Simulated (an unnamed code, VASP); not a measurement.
**Mg2O: VASP beside the unnamed code**

File INCAR:

```
  PREC = Accurate
  ENCUT = 600
  EDIFF = 1E-6
  ISMEAR = 0
  SIGMA = 0.1
  LREAL = False
  LASPH = True
  NELM = 60
  ALGO = Normal
  ISIF = 3
  LWAVE = False
  LCHARG = False
  GGA = PE
  IBRION = 2
  NSW = 100
  EDIFFG = -0.01
```

KPOINTS

```
regular mesh
0
Gamma
  12 12 12
```

Contents of POSCAR:

```
Mg2O
1.0
   -2.1810466360      2.1810466360      4.4078383335
    2.1810466360     -2.1810466360      4.4078383335
    2.1810466360      2.1810466360     -4.4078383335
Mg O
4 2
Direct
    0.2409775391      0.2409775391      0.0000000000
    0.9909775391      0.4909775391      0.5000000000
    0.5090224609      0.0090224609      0.5000000000
    0.7590224609      0.7590224609      0.0000000000
    0.0000000000      0.0000000000      0.0000000000
    0.7500000000      0.2500000000      0.5000000000
```

Input for the unnamed code:

```yaml
crystal:
  lattice:
    - [-2.181046636, 2.181046636, 4.4078383335]
    - [2.181046636, -2.181046636, 4.4078383335]
    - [2.181046636, 2.181046636, -4.4078383335]
  atoms:
    - { symbol: Mg, position: [0.2409775391, 0.2409775391, 0.0] }
    - { symbol: Mg, position: [0.9909775391, 0.4909775391, 0.5] }
    - { symbol: Mg, position: [0.5090224609, 0.0090224609, 0.5] }
    - { symbol: Mg, position: [0.7590224609, 0.7590224609, 0.0] }
    - { symbol: O, position: [0.0, 0.0, 0.0] }
    - { symbol: O, position: [0.75, 0.25, 0.5] }
basis:
  ecutwfc: 420
kpoints:
  mp_grid: { grid: [12, 12, 12] }
hamiltonian:
  xc: pbe
scf:
  occupations: { method: gaussian, width: 0.1 }
output:
  forces: true
  stress: true
  eigenvalues: true
relax:
  adjacent_minimum: "off"
  f_tol: 0.01
  max_steps: 80
  cell: { stress_tol: 0.05 }
```

Alike in both runs: task relaxation of cell and atoms; functional PBE; k mesh 12 × 12 × 12; occupations gaussian, width 0.1 eV; no spin polarisation.

```csv
,VASP,unnamed code
version,VASP 6.6.1,unnamed code
potentials or method,"VASP PAW PBE potentials, release 64 (Mg, O)","scalar-relativistic, plane waves, PAW"
plane-wave cutoff (eV),600,420
valence electrons in the cell,20,52
```

|  | VASP | unnamed code | unnamed code less VASP |
| --- | --- | --- | --- |
| gap on the k mesh at the Fermi level, each at its own relaxed structure (eV) | none | none | - |
| relaxed volume (Å³/atom) | 13.89 | 13.97 | +0.086 |
| relaxed length of the cell vector where the two differ most in proportion (Å) | 5.355 | 5.364 | +0.0088 |

A gap of «none» marks a metal or a gap that the smearing closes. VASP's potentials hold 20 valence electrons a cell and the unnamed code's 52, so a difference there can come from the potentials and not from the codes.

Run times:

|  | VASP | unnamed code |
| --- | --- | --- |
| wall time | not given | 114 s |
| run on | 1 core | 1 thread |
| processor | Intel Xeon 6975P-C (Granite Rapids) | Intel Xeon Platinum 8375C (Ice Lake) |
| launch command | `mpirun -np 1 vasp_std > vasp.out` | `dft run input.yaml --threads 1 --pin off --max-ram 2560MiB --backend cpu --events-out ev --progress --plain --runs-dir out` |

Each run was timed once on a host shared with other jobs, which can slow it. The unnamed code's time covers its whole relaxation, of 6 steps. The unnamed code was a development build. These times show the scale of the cost.
